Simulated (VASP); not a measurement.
# EuS (Fm-3m) in VASP: notebook, part 2 of 2

VASP 6.6.1. The steps go on from the part before.

### Step 3. Single point, revPBE+D4+U, collinear spin, ferromagnetic start

INCAR

```
SYSTEM = EuS
ALGO     = Normal         ! electronic algorithm
EDIFF    = 1E-6           ! SCF threshold, eV
ENCUT    = 600            ! plane-wave cutoff, eV
GGA      = RE             ! functional
GGA_COMPAT= .False.      
ISIF     = 2              ! what is computed and relaxed
ISMEAR   = -1             ! smearing method
ISPIN    = 2              ! spin polarisation
IVDW     = 13             ! dispersion correction
LASPH    = .True.         ! aspherical terms in the spheres
LCHARG   = .False.        ! write CHGCAR
LDAU     = .True.         ! DFT+U
LDAUJ    = 0 0          
LDAUL    = 3 -1           ! shell
LDAUPRINT= 1            
LDAUTYPE = 2            
LDAUU    = 3 0            ! U, eV
LMAXMIX  = 6              ! l up to which the mixer works
LORBIT   = 11             ! projections on sites
LREAL    = .False.        ! projectors in reciprocal space
LWAVE    = .False.        ! write WAVECAR
MAGMOM   = 4.9 0          ! initial moments
NBANDS   = 22             ! bands
NELM     = 200            ! most SCF steps
PREC     = Accurate       ! precision mode
SIGMA    = 0.1            ! smearing width, eV
```

KPOINTS

```
k-points
0
Gamma
  8 8 8
  0 0 0
```

POSCAR

```
EuS
1.0
    0.0000000000      2.9785000000      2.9785000000
    2.9785000000      0.0000000000      2.9785000000
    2.9785000000      2.9785000000      0.0000000000
Eu S
1 1
Direct
    0.0000000000      0.0000000000      0.0000000000
    0.5000000000      0.5000000000      0.5000000000
```

Potentials or basis: VASP PAW PBE potentials, release 64 (Eu, S).

Started as:

```
$ cat potpaw_PBE.64/Eu/POTCAR potpaw_PBE.64/S/POTCAR > POTCAR
$ mpirun -np 1 vasp_std > vasp.out
```

OUTCAR:

```text
SYSTEM = EuS
   EDIFF = 1E-6
   ENCUT = 600
   GGA = RE
   ISIF = 2
   ISMEAR = -1
   ISPIN = 2
   IVDW = 13
   LASPH = .True.
   LORBIT = 11
   LREAL = .False.
   NELM = 200
   PREC = Accurate

 ion  position               nearest neighbor table
   1  0.000  0.000  0.000-   2 2.98   2 2.98   2 2.98   2 2.98   2 2.98   2 2.98
   2  0.500  0.500  0.500-   1 2.98   1 2.98   1 2.98   1 2.98   1 2.98   1 2.98

  LATTYP: Found a face centered cubic cell.
 ALAT       =     5.9570000000

  Lattice vectors:

 A1 = (   0.0000000000,   2.9785000000,   2.9785000000)
 A2 = (   2.9785000000,   0.0000000000,   2.9785000000)
 A3 = (   2.9785000000,   2.9785000000,   0.0000000000)

Analysis of symmetry for initial positions (statically):
=====================================================================
 Subroutine PRICEL returns:
 Original cell was already a primitive cell.

 Routine SETGRP: Setting up the symmetry group for a
 face centered cubic supercell.

 Subroutine GETGRP returns: Found 48 space group operations
 (whereof 48 operations were pure point group operations)
 out of a pool of 48 trial point group operations.

The static configuration has the point symmetry O_h .

Analysis of symmetry for dynamics (positions and initial velocities):
=====================================================================
 Subroutine PRICEL returns:
 Original cell was already a primitive cell.

 Routine SETGRP: Setting up the symmetry group for a
 face centered cubic supercell.

 Subroutine GETGRP returns: Found 48 space group operations
 (whereof 48 operations were pure point group operations)
 out of a pool of 48 trial point group operations.

The dynamic configuration has the point symmetry O_h .

Analysis of structural, dynamic, and magnetic symmetry:
=====================================================================
 Subroutine PRICEL returns:
 Original cell was already a primitive cell.

 Routine SETGRP: Setting up the symmetry group for a
[... 169 lines left out ...]
  0.0000 -0.0000 -0.0000 -0.0000  0.0000  0.0008  0.0000
  0.0000  0.0000  0.0000  0.0000 -0.0011  0.0000  0.0022

 occupancies and eigenvectors

  o =  0.0000  v =  0.0000  0.0000  0.0000  0.0000  0.0000  0.0000  0.0000 -0.0000  1.0000  0.0000 -0.0000 -0.0000  0.0000 -0.0000      0.0000  0.0000  0.0000  0.0000  0.0000  0.0000  0.0000  0.0000  0.0000  0.0000  0.0000  0.0000  0.0000  0.0000
  o =  0.0008  v =  0.0000  0.0000  0.0000  0.0000  0.0000  0.0000  0.0000  0.0004  0.0000 -0.0006 -0.0000  0.0006 -1.0000  0.0005      0.0000  0.0000  0.0000  0.0000  0.0000  0.0000  0.0000  0.0000  0.0000  0.0000  0.0000  0.0000  0.0000  0.0000
  o =  0.0008  v =  0.0000  0.0000  0.0000  0.0000  0.0000  0.0000  0.0000 -0.6124 -0.0000  0.7906  0.0000  0.0009 -0.0007  0.0007      0.0000  0.0000  0.0000  0.0000  0.0000  0.0000  0.0000  0.0000  0.0000  0.0000  0.0000  0.0000  0.0000  0.0000
  o =  0.0008  v =  0.0000  0.0000  0.0000  0.0000  0.0000  0.0000  0.0000 -0.0007 -0.0000  0.0009  0.0000 -0.7906 -0.0008 -0.6124      0.0000  0.0000  0.0000  0.0000  0.0000  0.0000  0.0000  0.0000  0.0000  0.0000  0.0000  0.0000  0.0000  0.0000
  o =  0.0031  v =  0.0000  0.0000  0.0000  0.0000  0.0000  0.0000  0.0000  0.7906 -0.0000  0.6124 -0.0000  0.0024 -0.0000 -0.0031      0.0000  0.0000  0.0000  0.0000  0.0000  0.0000  0.0000  0.0000  0.0000  0.0000  0.0000  0.0000  0.0000  0.0000
  o =  0.0031  v =  0.0000  0.0000  0.0000  0.0000  0.0000  0.0000  0.0000 -0.0031 -0.0000 -0.0024  0.0054  0.6124  0.0000 -0.7906      0.0000  0.0000  0.0000  0.0000  0.0000  0.0000  0.0000  0.0000  0.0000  0.0000  0.0000  0.0000  0.0000  0.0000
  o =  0.0031  v =  0.0000  0.0000  0.0000  0.0000  0.0000  0.0000  0.0000  0.0000  0.0000  0.0000  1.0000 -0.0033 -0.0000  0.0043      0.0000  0.0000  0.0000  0.0000  0.0000  0.0000  0.0000  0.0000  0.0000  0.0000  0.0000  0.0000  0.0000  0.0000
  o =  0.9608  v =  0.0000 -0.0000  0.0000  0.2452  0.5937 -0.0000 -0.7664  0.0000  0.0000  0.0000  0.0000  0.0000  0.0000  0.0000      0.0000  0.0000  0.0000  0.0000  0.0000  0.0000  0.0000  0.0000  0.0000  0.0000  0.0000  0.0000  0.0000  0.0000
  o =  0.9608  v =  0.0000  0.0000  0.0000 -0.9695  0.1502  0.0000 -0.1939  0.0000  0.0000  0.0000  0.0000  0.0000  0.0000  0.0000      0.0000  0.0000  0.0000  0.0000  0.0000  0.0000  0.0000  0.0000  0.0000  0.0000  0.0000  0.0000  0.0000  0.0000
  o =  0.9608  v = -0.7906  0.0000 -0.6124 -0.0000  0.0000  0.0000 -0.0000  0.0000  0.0000  0.0000  0.0000  0.0000  0.0000  0.0000      0.0000  0.0000  0.0000  0.0000  0.0000  0.0000  0.0000  0.0000  0.0000  0.0000  0.0000  0.0000  0.0000  0.0000
  o =  0.9678  v =  0.0000  1.0000  0.0000  0.0000  0.0000 -0.0000  0.0000  0.0000  0.0000  0.0000  0.0000  0.0000  0.0000  0.0000      0.0000  0.0000  0.0000  0.0000  0.0000  0.0000  0.0000  0.0000  0.0000  0.0000  0.0000  0.0000  0.0000  0.0000
  o =  0.9686  v =  0.0000 -0.0000 -0.0000  0.0000  0.1538  0.9809  0.1191  0.0000  0.0000  0.0000  0.0000  0.0000  0.0000  0.0000      0.0000  0.0000  0.0000  0.0000  0.0000  0.0000  0.0000  0.0000  0.0000  0.0000  0.0000  0.0000  0.0000  0.0000
  o =  0.9686  v = -0.6124  0.0000  0.7906  0.0000 -0.0000 -0.0000  0.0000  0.0000  0.0000  0.0000  0.0000  0.0000  0.0000  0.0000      0.0000  0.0000  0.0000  0.0000  0.0000  0.0000  0.0000  0.0000  0.0000  0.0000  0.0000  0.0000  0.0000  0.0000
  o =  0.9686  v =  0.0000 -0.0000 -0.0000 -0.0000  0.7755 -0.1945  0.6007  0.0000  0.0000  0.0000  0.0000  0.0000  0.0000  0.0000      0.0000  0.0000  0.0000  0.0000  0.0000  0.0000  0.0000  0.0000  0.0000  0.0000  0.0000  0.0000  0.0000  0.0000

 number of electron      22.9999997 magnetization       6.9979619

 Free energy of the ion-electron system (eV)
  ---------------------------------------------------
  ext. energy  EPLUGINS =         0.00000000
  ---------------------------------------------------
  free energy    TOTEN  =       -18.98326434 eV

  energy without entropy =      -18.96636766  energy(sigma->0) =      -18.97481600

 E-fermi :   4.1499     XC(G=0):  -9.4497

 val. band max:        3.9706824331   @ k =   0.0000   0.0000   0.0000
 cond. band min:       4.3483405985   @ k =   0.5000   0.3750   0.0000
 fundamental gap:      0.3776581654
 Fermi energy:         4.1499157156

 spin component 1

 k-point     1 :       0.0000    0.0000    0.0000
  band No.  band energies     occupation
      1     -36.6919      1.00000
      2     -15.4934      1.00000
      3     -15.4934      1.00000
      4     -15.4934      1.00000
      5      -9.0789      1.00000
      6       1.5216      1.00000
[... 1193 lines left out ...]
     21      12.1282      0.00000
     22      12.5936      0.00000

 [... further k-points ...]

------------------------ aborting loop because EDIFF is reached ----------------------------------------

  DFT-D4 for vdW energy calculation

  Edisp (eV):   -0.86264

  FORCE on cell =-STRESS in cart. coord.  units (eV):
  Direction    XX          YY          ZZ          XY          YZ          ZX
  --------------------------------------------------------------------------------------
  -------------------------------------------------------------------------------------
  Total      -0.61889    -0.61889    -0.61889     0.00000    -0.00000     0.00000
  in kB     -18.76287   -18.76287   -18.76287     0.00000    -0.00000     0.00000
  external pressure =      -18.76 kB  Pullay stress =        0.00 kB

 VOLUME and BASIS-vectors are now :
 -----------------------------------------------------------------------------
  energy-cutoff  :      600.00
  volume of cell :       52.85
      direct lattice vectors                 reciprocal lattice vectors
     0.000000000  2.978500000  2.978500000    -0.167869733  0.167869733  0.167869733
     2.978500000  0.000000000  2.978500000     0.167869733 -0.167869733  0.167869733
     2.978500000  2.978500000  0.000000000     0.167869733  0.167869733 -0.167869733

 POSITION                                       TOTAL-FORCE (eV/Angst)
 -----------------------------------------------------------------------------------
      0.00000      0.00000      0.00000        -0.000000     -0.000000     -0.000000
      2.97850      2.97850      2.97850         0.000000      0.000000      0.000000
 -----------------------------------------------------------------------------------
    total drift:                                0.000000      0.000000      0.000000

  FREE ENERGIE OF THE ION-ELECTRON SYSTEM (eV)
  ---------------------------------------------------
  free  energy   TOTEN  =       -19.8459058389 eV

  energy  without entropy=      -19.8290091651  energy(sigma->0) =      -19.83745750

 total charge

# of ion       s       p       d       f       tot
--------------------------------------------------
    1        2.030   5.793   0.264   6.760  14.848
    2        1.318   2.455   0.000   0.000   3.773
--------------------------------------------------
tot          3.347   8.248   0.264   6.760  18.620

 magnetization (x)

# of ion       s       p       d       f       tot
--------------------------------------------------
    1       -0.016  -0.119   0.064   6.738   6.667
    2       -0.007  -0.065   0.000   0.000  -0.072
--------------------------------------------------
tot         -0.023  -0.185   0.064   6.738   6.595
```

It took 2.5 min on 1 thread of Intel Xeon Platinum 8488C (Sapphire Rapids), shared host; peak memory 0.29 GiB.

What came out:

* Free energy: -19.8459 eV
* Pressure: -1.9 GPa
* Band gap on the k mesh: zero (filled and empty bands overlap)
* Net moment: 7.00 μB per cell
* Site moments: Eu +6.67; S -0.07 μB
* Valence electrons inside the program's atomic spheres: Eu 14.85; S 3.77
* Dispersion energy per atom: -0.431 eV

Eigenvalues of the final occupation matrices:
| site | spin | trace | eigenvalues |
| --- | --- | --- | --- |
| site 1 f | 1 | 6.76 | 0.96 0.96 0.96 0.97 0.97 0.97 0.97 |
| site 1 f | 2 | 0.01 | 0.00 0.00 0.00 0.00 0.00 0.00 0.00 |

Caveat: the PAW data sets were made with another functional, which shifts forces and pressure a little; spin-orbit coupling is left out, which moves the levels of the heavy elements; a cell with one magnetic atom can't hold antiferromagnetic order, which such compounds often take.

### Step 4. Single point, revPBE+D4+U, collinear spin, ferromagnetic start

INCAR

```
  PREC = Accurate
  ENCUT = 600
  EDIFF = 1E-6
  ISMEAR = -1
  SIGMA = 0.1
  LREAL = False
  LASPH = True
  NELM = 200
  ALGO = Normal
  ISIF = 2
  LWAVE = False
  LCHARG = False
  ISPIN = 2
  MAGMOM = 4.9 0
  LORBIT = 11
  LMAXMIX = 6
  LDAU = True
  LDAUTYPE = 2
  LDAUL = 3 -1
  LDAUU = 4.5 0
  LDAUJ = 0 0
  LDAUPRINT = 1
  GGA = RE
  IVDW = 13
  NBANDS = 22
  GGA_COMPAT = False
```

KPOINTS

```
Automatic mesh
0
Gamma
  8 8 8
```

POSCAR is that of step 3.

Started as:

```
$ cat potpaw_PBE.64/Eu/POTCAR potpaw_PBE.64/S/POTCAR > POTCAR
$ mpirun -np 1 vasp_std > vasp.out
```

Run time: 2.7 min. Hardware: 1 thread of Intel Xeon Platinum 8488C (Sapphire Rapids), shared host; peak memory 0.29 GiB.

It converged, with:

- Free energy: -19.6766 eV
- Pressure: -1.0 GPa
- Net moment: 7.00 μB per cell
- Site moments: Eu +6.70; S -0.07 μB
- Valence electrons inside the program's atomic spheres: Eu 14.88; S 3.78
- Dispersion energy per atom: -0.431 eV

Levels at points of the mesh, in eV from the Fermi level:
Spin up:
| k point | band 11 | band 12 | band 13 | band 14 | band 15 | band 16 | band 17 | band 18 | band 19 | band 20 |
| --- | --- | --- | --- | --- | --- | --- | --- | --- | --- | --- |
| (0.00, 0.00, 0.00) | -0.71 | -0.71 | -0.24 | -0.24 | -0.24 | 1.52 | 1.79 | 1.79 | 1.79 | 2.64 |
| (0.50, 0.00, 0.00) | -0.83 | -0.74 | -0.74 | -0.71 | -0.71 | 3.55 | 3.95 | 4.42 | 4.42 | 7.28 |
| (0.50, 0.50, 0.00) | -0.76 | -0.76 | -0.73 | -0.46 | -0.46 | -0.14 | 3.79 | 3.93 | 5.25 | 5.49 |
Spin down:
```tsv
k point	band 5	band 6	band 7	band 8	band 9	band 10	band 11	band 12
(0.00, 0.00, 0.00)	-12.99	-2.11	-2.11	-2.11	2.06	2.48	2.48	2.48
(0.50, 0.00, 0.00)	-11.98	-4.63	-3.26	-3.26	3.74	4.70	5.44	5.44
(0.50, 0.50, 0.00)	-12.66	-3.24	-2.46	-2.46	0.45	4.59	4.64	6.20
```

Eigenvalues of the final occupation matrices:
```tsv
site	spin	trace	eigenvalues
site 1 f	1	6.80	0.97 0.97 0.97 0.97 0.97 0.97 0.97
site 1 f	2	0.01	0.00 0.00 0.00 0.00 0.00 0.00 0.00
```

Caveat: the PAW data sets were made with another functional, which shifts forces and pressure a little; spin-orbit coupling is left out, which moves the levels of the heavy elements; a cell with one magnetic atom can't hold antiferromagnetic order, which such compounds often take.

### Step 5. Single point, revPBE+D4+U, collinear spin, ferromagnetic start

INCAR

```
SYSTEM = EuS
ALGO = Normal
EDIFF = 1E-6
ENCUT = 600
GGA = RE
GGA_COMPAT = .FALSE.
ISIF = 2
ISMEAR = -1
ISPIN = 2
IVDW = 13
LASPH = .TRUE.
LCHARG = .FALSE.
LDAU = .TRUE.
LDAUJ = 0 0
LDAUL = 3 -1
LDAUPRINT = 1
LDAUTYPE = 2
LDAUU = 6 0
LMAXMIX = 6
LORBIT = 11
LREAL = .FALSE.
LWAVE = .FALSE.
MAGMOM = 4.9 0
NBANDS = 22
NELM = 200
PREC = Accurate
SIGMA = 0.1
```

KPOINTS

```
k-points
0
G
  8 8 8
  0 0 0
```

POSCAR is that of step 4.

Started as:

```
$ cat potpaw_PBE.64/Eu/POTCAR potpaw_PBE.64/S/POTCAR > POTCAR
$ mpirun -np 1 vasp_std > vasp.out
```

Wall time 2.7 min (1 thread of Intel Xeon Platinum 8488C (Sapphire Rapids), shared host); peak memory 0.28 GiB.

Results (log left out):

```
Free energy                                           : -19.5337 eV
Pressure                                              : -0.3 GPa
Band gap on the k mesh                                : 0.51 eV (least direct gap 0.78 eV)
Net moment                                            : 7.00 μB per cell
Site moments                                          : Eu +6.72; S -0.06 μB
Valence electrons inside the program's atomic spheres : Eu 14.91; S 3.78
Dispersion energy per atom                            : -0.431 eV
```

Levels at points of the mesh, in eV from the valence-band top:
Spin up:
```
           k point  band 13  band 14  band 15  band 16  band 17  band 18
(0.00, 0.00, 0.00)     0.00     0.00     0.00     2.17     2.43     2.43
(0.50, 0.00, 0.00)    -0.60    -0.58    -0.57     4.18     4.60     5.08
(0.50, 0.50, 0.00)    -0.60    -0.27    -0.27     0.51     4.44     4.57
```
Spin down:
```tsv
k point	band 6	band 7	band 8	band 9	band 10	band 11
(0.00, 0.00, 0.00)	-1.49	-1.49	-1.49	2.66	3.09	3.09
(0.50, 0.00, 0.00)	-4.03	-2.66	-2.66	4.37	5.31	6.08
(0.50, 0.50, 0.00)	-2.63	-1.85	-1.85	1.05	5.20	5.28
```

Eigenvalues of the final occupation matrices:
| site | spin | trace | eigenvalues |
| --- | --- | --- | --- |
| site 1 f | 1 | 6.83 | 0.97 0.97 0.97 0.98 0.98 0.98 0.98 |
| site 1 f | 2 | 0.01 | 0.00 0.00 0.00 0.00 0.00 0.00 0.00 |

Caveat: the PAW data sets were made with another functional, which shifts forces and pressure a little; spin-orbit coupling is left out, which moves the levels of the heavy elements; a cell with one magnetic atom can't hold antiferromagnetic order, which such compounds often take. A k mesh can miss the band edges.

### Step 6. The runs side by side

```csv
U,gap on the mesh (eV),pressure (GPa),moment (μB)
Eu f U = 1.5 eV,none,-2.9,6.99
Eu f U = 3.0 eV,none,-1.9,7.00
Eu f U = 4.5 eV,-,-1.0,7.00
Eu f U = 6.0 eV,0.51,-0.3,7.00
```

Alike in all rows: task single point; level revPBE+D4+U; potentials or basis VASP PAW PBE potentials, release 64 (Eu, S); spin collinear, ferromagnetic start; cell as given; k mesh 8 × 8 × 8; cutoff (eV) 600; smearing fermi-dirac 0.1 eV.

Caveats: the PAW data sets were made with another functional, which shifts forces and pressure a little; spin-orbit coupling is left out, which moves the levels of the heavy elements; a cell with one magnetic atom can't hold antiferromagnetic order, which such compounds often take.

Absolute energies hang on the potentials; compare differences alone.
